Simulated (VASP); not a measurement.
# Ba (Im-3m) in VASP: notebook

The runs below take Ba through single point, with BLYP.

Program: VASP 6.6.1. These are calculated values, not measurements. Logs are shortened: lines on timing, memory, paths and dates and some standing lists are left out, and cuts for length are marked.

### 1 The cell of the first run

The structure is cubic, space group Im-3m (No. 229). Conventional cell: a = 5.170 Å, b = 5.170 Å, c = 5.170 Å, α = 90.00°, β = 90.00°, γ = 90.00°. Ba (site symmetry m-3m) has 14 Ba at 4.48 to 5.17 Å within 5.9 Å.

### 2 Single point, BLYP (69.10 Å³/atom)

INCAR reads:

```
SYSTEM = Ba
  AGGAC = 1.0
  AGGAX = 1.0
  ALDAC = 0.0
  ALDAX = 1.0
  ALGO = Normal
  EDIFF = 1E-6
  ENCUT = 520
  GGA = B5
  ISIF = 2
  ISMEAR = -1
  LASPH = .True.
  LCHARG = .False.
  LREAL = .False.
  LWAVE = .False.
  NBANDS = 11
  NELM = 100
  PREC = Accurate
  SIGMA = 0.1
```

KPOINTS reads:

```
k-points
0
Gamma
  14 14 14
  0 0 0
```

POSCAR reads:

```
Ba
1.0
   -2.5850128072      2.5850128072      2.5850128072
    2.5850128072     -2.5850128072      2.5850128072
    2.5850128072      2.5850128072     -2.5850128072
Ba
1
Direct
    0.0000000000      0.0000000000      0.0000000000
```

Potentials or basis: VASP PAW PBE potentials, release 64 (Ba_sv).

Launch:

```
> cat potpaw_PBE.64/Ba_sv/POTCAR > POTCAR
> mpirun -np 1 vasp_std > vasp.out
```

OUTCAR:

```text
SYSTEM = Ba
   EDIFF = 1E-6
   ENCUT = 520
   GGA = B5
   ISIF = 2
   ISMEAR = -1
   LASPH = .True.
   LREAL = .False.
   NELM = 100
   PREC = Accurate

 ion  position               nearest neighbor table
   1  0.000  0.000  0.000-

  LATTYP: Found a body centered cubic cell.
 ALAT       =     5.1700256144

  Lattice vectors:

 A1 = (  -2.5850128072,   2.5850128072,   2.5850128072)
 A2 = (   2.5850128072,  -2.5850128072,   2.5850128072)
 A3 = (   2.5850128072,   2.5850128072,  -2.5850128072)

Analysis of symmetry for initial positions (statically):
=====================================================================
 Subroutine PRICEL returns:
 Original cell was already a primitive cell.

 Routine SETGRP: Setting up the symmetry group for a
 body centered cubic supercell.

 Subroutine GETGRP returns: Found 48 space group operations
 (whereof 48 operations were pure point group operations)
 out of a pool of 48 trial point group operations.

The static configuration has the point symmetry O_h .

Analysis of symmetry for dynamics (positions and initial velocities):
=====================================================================
 Subroutine PRICEL returns:
 Original cell was already a primitive cell.

 Routine SETGRP: Setting up the symmetry group for a
 body centered cubic supercell.

 Subroutine GETGRP returns: Found 48 space group operations
 (whereof 48 operations were pure point group operations)
 out of a pool of 48 trial point group operations.

The dynamic configuration has the point symmetry O_h .

 Subroutine INISYM returns: Found 48 space group operations
 (whereof 48 operations are pure point group operations),
 and found     1 'primitive' translations

----------------------------------------------------------------------------------------

                                     Primitive cell

  volume of cell :      69.0952

  direct lattice vectors                    reciprocal lattice vectors
    -2.585012807  2.585012807  2.585012807     0.000000000  0.193422639  0.193422639
     2.585012807 -2.585012807  2.585012807     0.193422639  0.000000000  0.193422639
     2.585012807  2.585012807 -2.585012807     0.193422639  0.193422639  0.000000000

  length of vectors
     4.477373520  4.477373520  4.477373520     0.273540920  0.273540920  0.273540920

[... 82 lines left out ...]
   IBRION =     -1    ionic relax: 0-MD 1-quasi-New 2-CG
   NFREE  =      0    steps in history (QN), initial steepest desc. (CG)
   ISIF   =      2    stress and relaxation
   ISYM   =      2    0-nonsym 1-usesym 2-fastsym
   POTIM  = 0.5000    time-step for ionic-motion
   TEBEG  =    0.0;   TEEND  =   0.0 temperature during run
   PSTRESS=    0.0 pullay stress
   NELECT =      10.0000    total number of electrons
   NUPDOWN=      -1.0000    fix difference up-down
   EMIN   =  10.00;   EMAX   =-10.00  energy-range for DOS
   EFERMI =   0.00;   METHOD = LEGACY
   ISMEAR =    -1;   SIGMA  =   0.10  broadening in eV -4-tet -1-fermi 0-gaus
   EFERMI_NEDOS =   21; number of points for ismear=-14 and -15
   IALGO  =     38    algorithm
   IMIX   =      4    mixing-type and parameters
     AMIX     =   0.40;   BMIX     =  1.00
     AMIX_MAG =   1.60;   BMIX_MAG =  1.00
  volume/ion in A,a.u.               =      69.10       466.28
  Fermi-wavevector in a.u.,A,eV,Ry     =   0.859526  1.624268 10.051769  0.738784
  Thomas-Fermi vector in A             =   1.976894
   LORBIT       =      0    0 simple, 1 ext, 2 COOP (PROOUT), +10 PAW based schemes
   GGA     = B5    functional components
   LHFCALC =     F    Hartree Fock is set to
   AEXX    =    0.0000 exact exchange contribution
   IVDW    =     0    specifies the selected vdW correction
   LEPSILON=     F    determine dielectric tensor
   LRPA    =     F    only Hartree local field effects (RPA)
 non-spin polarized calculation
  energy-cutoff  :      520.00
  volume of cell :       69.10
 maximum number of plane-waves:      1886
 NGX is ok and might be reduce to    36

 number of electron      10.0000000 magnetization

 Free energy of the ion-electron system (eV)
  ---------------------------------------------------
  ext. energy  EPLUGINS =         0.00000000
  ---------------------------------------------------
  free energy    TOTEN  =        -1.26413332 eV

  energy without entropy =       -1.21646558  energy(sigma->0) =       -1.24029945

 E-fermi :   1.8392     XC(G=0):  -6.6498

 val. band max:        1.8378838304   @ k =   0.5000   0.5000   0.2857
 cond. band min:       1.8476818673   @ k =  -0.4286   0.4286   0.2857
 fundamental gap:      0.0097980369
 Fermi energy:         1.8392318865

 k-point     1 :       0.0000    0.0000    0.0000
  band No.  band energies     occupation
      1     -27.2770      2.00000
      2     -12.3286      2.00000
      3     -12.3286      2.00000
      4     -12.3286      2.00000
      5      -0.8044      2.00000
      6       3.4252      0.00000
      7       3.4252      0.00000
      8       3.4252      0.00000
      9       4.6594      0.00000
     10       4.6594      0.00000
     11       8.6170      0.00000
[... 309 lines left out ...]
 k-point    24 :       0.3571    0.2857    0.0000
  band No.  band energies     occupation
      1     -27.2449      2.00000
      2     -12.5871      2.00000
      3     -12.5354      2.00000
      4     -12.3708      2.00000
      5       1.8158      1.11674
      6       2.2971      0.02033
      7       2.3863      0.00838
      8       4.7612      0.00000
      9       5.0100      0.00000
     10       6.0119      0.00000
     11       7.3771      0.00000

 [... further k-points ...]

------------------------ aborting loop because EDIFF is reached ----------------------------------------

  FORCE on cell =-STRESS in cart. coord.  units (eV):
  Direction    XX          YY          ZZ          XY          YZ          ZX
  --------------------------------------------------------------------------------------
  -------------------------------------------------------------------------------------
  Total       -0.1080948     -0.1080948     -0.1080948      0.0000000      0.0000000     -0.0000000
  in kB       -2.5064979     -2.5064979     -2.5064979      0.0000000      0.0000000     -0.0000000
  external PRESSURE =      -2.5064979 kB  Pullay stress =       0.0000000 kB

 VOLUME and BASIS-vectors are now :
 -----------------------------------------------------------------------------
  energy-cutoff  :      520.00
  volume of cell :       69.10
      direct lattice vectors                 reciprocal lattice vectors
    -2.585012807  2.585012807  2.585012807     0.000000000  0.193422639  0.193422639
     2.585012807 -2.585012807  2.585012807     0.193422639  0.000000000  0.193422639
     2.585012807  2.585012807 -2.585012807     0.193422639  0.193422639  0.000000000

 POSITION                                       TOTAL-FORCE (eV/Angst)
 -----------------------------------------------------------------------------------
      0.00000      0.00000      0.00000         0.000000      0.000000      0.000000
 -----------------------------------------------------------------------------------
    total drift:                               -0.000000      0.000000      0.000000

  FREE ENERGIE OF THE ION-ELECTRON SYSTEM (eV)
  ---------------------------------------------------
  free  energy   TOTEN  =        -1.2641333234 eV

  energy  without entropy=       -1.2164655847  energy(sigma->0) =       -1.24029945
```

Wall time 2.1 min (1 thread of Oxide Virtual Turin-like, shared host); peak memory 0.21 GiB.

What came out:

* Free energy: -1.2641 eV
* Pressure: -0.3 GPa
* Band gap on the k mesh: zero (bands 5 and 6 overlap by 0.83 eV)

Caveat: the PAW data sets were made with another functional, which shifts forces and pressure a little; spin-orbit coupling is left out, which moves the levels of the heavy elements.

### 3 Single point, BLYP (71.75 Å³/atom)

This run uses another cell than the first one, of 71.75 Å³/atom.

INCAR reads:

```
SYSTEM = Ba
PREC = Accurate ; ENCUT = 520
EDIFF = 1E-7 ; ISMEAR = -1
SIGMA = 0.1 ; LREAL = .FALSE.
LASPH = .TRUE. ; NELM = 60
ALGO = Normal ; ISIF = 2
LWAVE = .FALSE. ; LCHARG = .TRUE.
GGA = B5 ; ALDAX = 1.0
AGGAX = 1.0 ; AGGAC = 1.0
ALDAC = 0.0 ; LELF = .TRUE.
LVHAR = .TRUE. ; NBANDS = 11
```

KPOINTS reads:

```
regular mesh
0
G
  14 14 14
  0 0 0
```

POSCAR reads:

```
Ba
1.0
   -2.6177379623      2.6177379623      2.6177379623
    2.6177379623     -2.6177379623      2.6177379623
    2.6177379623      2.6177379623     -2.6177379623
Ba
1
Direct
    0.0000000000      0.0000000000      0.0000000000
```

Potentials or basis: VASP PAW PBE potentials, release 64 (Ba_sv).

Launch:

```
> cat potpaw_PBE.64/Ba_sv/POTCAR > POTCAR
> mpirun -np 1 vasp_std > vasp.out
```

Run time: 87 s. Hardware: 1 thread of Oxide Virtual Turin-like, shared host; peak memory 0.21 GiB.

It converged, with:

```yaml
Free_energy: -1.2578 eV
Pressure: -0.5 GPa
Band_gap_on_the_k_mesh: zero (bands 5 and 6 overlap by 0.76 eV)
```

Levels at points of the mesh, in eV from the Fermi level:
```tsv
k point	band 3	band 4	band 5	band 6	band 7	band 8
(0.00, 0.00, 0.00)	-14.25	-14.25	-2.62	1.54	1.54	1.54
(0.50, 0.00, 0.00)	-14.35	-14.25	-0.83	0.60	1.04	2.65
(0.50, 0.50, 0.50)	-14.46	-14.46	-0.43	-0.43	3.88	3.88
```

Caveat: the PAW data sets were made with another functional, which shifts forces and pressure a little; spin-orbit coupling is left out, which moves the levels of the heavy elements.

The gap in the log of VASP goes by the Fermi energy; the results here count the filled bands.